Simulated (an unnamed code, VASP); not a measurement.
## One calculation of La2O3, two programs

The input POSCAR:

```
La2O3
1.0
    3.9405726864     -0.0000000304      0.0000000000
   -1.9702863169      3.4126360671      0.0000000000
    0.0000000000      0.0000000000      6.1878594200
La O
2 3
Direct
    0.6666666667      0.3333333333      0.7526292200
    0.3333333333      0.6666666667      0.2473707800
    0.6666666667      0.3333333333      0.3546877200
    0.3333333333      0.6666666667      0.6453122800
    0.0000000000      0.0000000000      0.0000000000
```

The input INCAR.step1:

```
PREC = Accurate
ENCUT = 660
ISMEAR = -1
SIGMA = 0.01
LREAL = False
LASPH = True
NELM = 200
NBANDS = 28
GGA = PE
ALGO = Normal
EDIFF = 1E-5
LWAVE = True
LCHARG = False
GGA_COMPAT = False
LMAXMIX = 6
```

Contents of INCAR.step2:

```
PREC = Accurate
ENCUT = 660
EDIFF = 1E-6
ISMEAR = -1
SIGMA = 0.01
LREAL = False
LASPH = True
NELM = 200
ALGO = Normal
ISIF = 2
LWAVE = False
LCHARG = False
METAGGA = R2SCAN
LMIXTAU = True
NBANDS = 28
ISTART = 1
GGA_COMPAT = False
LMAXMIX = 6
```

KPOINTS

```
regular mesh
0
Gamma
  3 3 2
```

Input for the unnamed code:

```yaml
crystal:
  lattice:
    - [3.940572686409, -3.03960072423e-08, 0.0]
    - [-1.970286316881, 3.412636067088, 0.0]
    - [0.0, 0.0, 6.18785942]
  atoms:
    - { symbol: La, position: [0.6666666666667, 0.3333333333333, 0.75262922] }
    - { symbol: La, position: [0.3333333333333, 0.6666666666667, 0.24737078] }
    - { symbol: O, position: [0.6666666666667, 0.3333333333333, 0.35468772] }
    - { symbol: O, position: [0.3333333333333, 0.6666666666667, 0.64531228] }
    - { symbol: O, position: [0.0, 0.0, 0.0] }
basis:
  ecutwfc: 500.0
  ecutrho_ratio: 4
  xc_grid: 2
  fft_grid_basis: typed
  precision: f64
kpoints:
  mp_grid: { grid: [3, 3, 2] }
hamiltonian:
  xc: r2scan
  pseudopotentials: { kind: paw, paw: { folder: soft_1 } }
scf:
  max_iter: 60
  self_checks: high
  occupations: { method: fermi_dirac, width: 0.01 }
output:
  forces: true
checkpoint:
  write: "../host.r2scan.run"
  compress: false
  write_wavefunctions: true
  write_every: 100000
```

Alike in both runs: task single point; functional r2SCAN; k mesh 3 × 3 × 2; occupations fermi-dirac, width 0.01 eV; no spin polarisation.

|  | VASP | unnamed code |
| --- | --- | --- |
| version | VASP 6.6.1 | unnamed code |
| potentials or method | VASP PAW PBE potentials, release 64 (La, O) | plane-wave PAW DFT |
| plane-wave cutoff (eV) | 660 | 500 |
| valence electrons in the cell | 40 | 40 |

|  | VASP | unnamed code | unnamed code less VASP |
| --- | --- | --- | --- |
| gap on the k mesh at the Fermi level (eV) | 4.31 | 4.29 | -0.013 |
| rms of the force components (eV/Å) | 0.013 | 0.007 | -0.0064 |

VASP's potentials were made for PBE, not for r2SCAN. Atom by atom the forces differ by 0.012 eV/Å (rms over components). With one functional, cell and mesh, what is left measures potentials, basis and numerics.

The k mesh is coarse, so the values compare programs but aren't converged. Spin-orbit coupling is off throughout.

Time and hardware:

|  | unnamed code | VASP |
| --- | --- | --- |
| wall time | 0.98 s | not given |
| run on | 8 threads | 1 core |
| processor | Intel Xeon Platinum 8259CL (Skylake/Cascade Lake) | Intel Xeon 8481C |
| launch command | `dft run input.yaml --threads 8 --pin off --max-ram 19783MiB --backend cpu --events-out ev --progress --plain --runs-dir out` | `mpirun -np 1 vasp_std > vasp.out` |

Each time is that of a single run on a host shared with other jobs, which can slow it. A time includes anything else that the run computed. The unnamed code was a development build.
